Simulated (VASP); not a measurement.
Wanted: the native input for a VASP 6.6.1 run.

| Item | Value |
| --- | --- |
| Task | single point |
| Functional | PBEsol |
| Potentials or basis | VASP PAW PBE potentials, release 64 (Co, Pd, O) |
| Cutoff | 520 eV |
| k mesh | 18 × 18 × 18 |
| Occupations | gaussian, width 0.1 eV |
| Spin | no spin polarisation |
| Dipole correction | no |
| Further INCAR settings | ALGO = Normal; EDIFF = 1e-07; NBANDS = 24 |

The structure of CoPdO2 lies in POSCAR:

```
CoPdO2
1.0
    1.4074670528      0.8126014818      5.8741620451
   -1.4074670528      0.8126014818      5.8741620451
    0.0000000000     -1.6252029636      5.8741620451
Co Pd O
1 1 2
Direct
    0.5000000000      0.5000000000      0.5000000000
    0.0000000000      0.0000000000      0.0000000000
    0.1125747499      0.1125747499      0.1125747499
    0.8874252501      0.8874252501      0.8874252501
```

These files were run (other wordings do the same):

INCAR

```
ALGO = Normal ; EDIFF = 1E-7
ENCUT = 520 ; GGA = PS
ISIF = 2 ; ISMEAR = 0
LASPH = True ; LCHARG = False
LREAL = False ; LWAVE = False
NBANDS = 24 ; NELM = 60
PREC = Accurate ; SIGMA = 0.1
```

KPOINTS

```
k-points
0
Gamma
  18 18 18
```

Potentials or basis: VASP PAW PBE potentials, release 64 (Co, Pd, O).

Command:

```console
$ cat potpaw_PBE.64/Co/POTCAR potpaw_PBE.64/Pd/POTCAR potpaw_PBE.64/O/POTCAR > POTCAR
$ mpirun -np 1 vasp_std > vasp.out
```

It gave:

```
Pressure      : -0.1 GPa
Largest force : 0.044 eV/Å
```

Caveat: the PAW data sets were made with another functional, which shifts forces and pressure a little; an odd number of electrons without spin polarisation forces a metal; a magnetic or distorted state may lie lower; the run has no spin polarisation.

Wall time 19 min on 1 thread of Intel(R) Xeon(R) Platinum 8559C (Emerald Rapids), with other jobs on the host, peak memory 0.78 GiB.
